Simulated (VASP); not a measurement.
Input of a VASP 6.6.1 run:

Contents of INCAR:

```
SYSTEM = AlCu3
  PREC = Accurate
  ENCUT = 600
  EDIFF = 1E-7
  ISMEAR = 0
  SIGMA = 0.1
  LREAL = .False.
  LASPH = .True.
  NELM = 80
  ALGO = Fast
  ISIF = 3
  LWAVE = .False.
  LCHARG = .False.
  GGA = PS
  IBRION = 2
  NSW = 70
  EDIFFG = -0.008
  PSTRESS = 150.0
```

KPOINTS

```
Automatic mesh
0
Gamma
  8 8 8
  0 0 0
```

The input POSCAR:

```
AlCu3
1.0
    4.0628191545      0.0000000000      0.0000000000
    0.0000000000      4.9758048111      0.0000000000
    0.0000000000      0.0000000000      4.3501062020
Al Cu
2 6
Direct
    0.0000000000      0.0000000000      0.6640232940
    0.5000000000      0.5000000000      0.3359767060
    0.0000000000      0.5000000000      0.6676438272
    0.5000000000      0.0000000000      0.3323561728
    0.0000000000      0.2509531574      0.1637892541
    0.0000000000      0.7490468426      0.1637892541
    0.5000000000      0.2490468426      0.8362107459
    0.5000000000      0.7509531574      0.8362107459
```

Potentials or basis: VASP PAW PBE potentials, release 64 (Al, Cu).

Command:

```console
$ cat potpaw_PBE.64/Al/POTCAR potpaw_PBE.64/Cu/POTCAR > POTCAR
$ mpirun -np 1 vasp_std > vasp.out
```

Problem. Estimate the relaxed volume.

Solution. 11.05 Å³/atom.

Problem. Estimate the relaxed cell.

Solution. a = 4.071 Å, b = 4.983 Å, c = 4.357 Å, α = 90.00°, β = 90.00°, γ = 90.00°.

Problem. What does it give for the band gap on the k mesh?

Solution. Zero (bands 36 and 37 overlap by 4.25 eV).

Problem. Estimate the space group after relaxing (to 0.1 Å).

Solution. Pmmn (No. 59).

Final structure:
```xyz
8
Lattice="4.0707 0.0000 0.0000 0.0000 4.9830 0.0000 0.0000 0.0000 4.3571" Properties=species:S:1:pos:R:3 pbc="T T T"
Al    0.0000    0.0000    2.8929
Al    2.0354    2.4915    1.4641
Cu    0.0000    2.4915    2.9082
Cu    2.0354    0.0000    1.4488
Cu    4.0707    1.2502    0.7137
Cu    4.0707    3.7328    0.7137
Cu    2.0354    1.2413    3.6434
Cu    2.0354    3.7417    3.6434
```

Caveat: the cell is relaxed towards a set pressure, so the run minimises the enthalpy, not the energy; the PAW data sets were made with another functional, which shifts forces and pressure a little.

The PBEsol cell relaxation behind this (8 atoms in its input) took 35 min of wall time on one MPI rank of virtual AMD Turin. The host was shared, so the time is rough.
